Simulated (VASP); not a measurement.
Input of a VASP 6.6.1 run:

File INCAR:

```
SYSTEM = HfH5
PREC = Accurate ; ENCUT = 600
EDIFF = 1E-7 ; ISMEAR = 0
SIGMA = 0.1 ; LREAL = .FALSE.
LASPH = .TRUE. ; NELM = 80
ALGO = Normal ; ISIF = 3
LWAVE = .FALSE. ; LCHARG = .FALSE.
GGA = PE ; IBRION = 2
NSW = 90 ; EDIFFG = -0.04
```

The input KPOINTS:

```
Automatic mesh
0
G
  6 6 6
  0 0 0
```

The input POSCAR:

```
HfH5
1.0
    1.6512851277     -3.4328332975      0.0000000000
    1.6512851277      3.4328332975      0.0000000000
    0.0000000000      0.0000000000      3.2685171738
Hf H
1 5
Direct
    0.5000000000      0.5000000000      0.0000000000
    0.1857345759      0.8142654241      0.0000000000
    0.3424078189      0.6575921811      0.5000000000
    0.6575921811      0.3424078189      0.5000000000
    0.0000000000      0.0000000000      0.5000000000
    0.8142654241      0.1857345759      0.0000000000
```

Potentials or basis: VASP PAW PBE potentials, release 64 (Hf_pv, H).

Launch:

```console
$ cat potpaw_PBE.64/Hf_pv/POTCAR potpaw_PBE.64/H/POTCAR > POTCAR
$ mpirun -np 1 vasp_std > vasp.out
```

Q: Estimate the relaxed volume.

A: 6.16 Å³/atom.

Q: What does it give for the space group after relaxing (to 0.1 Å)?

A: Cmmm (No. 65).

Q: Estimate the relaxed cell.

A: a = 3.811 Å, b = 3.811 Å, c = 3.261 Å, α = 90.00°, β = 90.00°, γ = 128.74°.

Q: What does it give for the band gap on the k mesh?

A: Zero (an odd number of electrons rules out a gap without spin polarisation).

Stress tensor (GPa, compression positive):
```
-0.43  0.00  0.00
 0.00  0.59  0.00
 0.00  0.00 -0.41
```

Caveat: spin-orbit coupling is left out, which moves the levels of the heavy elements; an odd number of electrons without spin polarisation forces a metal; a magnetic or distorted state may lie lower.

Run time: the PBE cell relaxation behind this (6 atoms in its input) took 20 s on one MPI rank of Intel Xeon 6975P-C (Granite Rapids). The host was shared, so the time is rough.
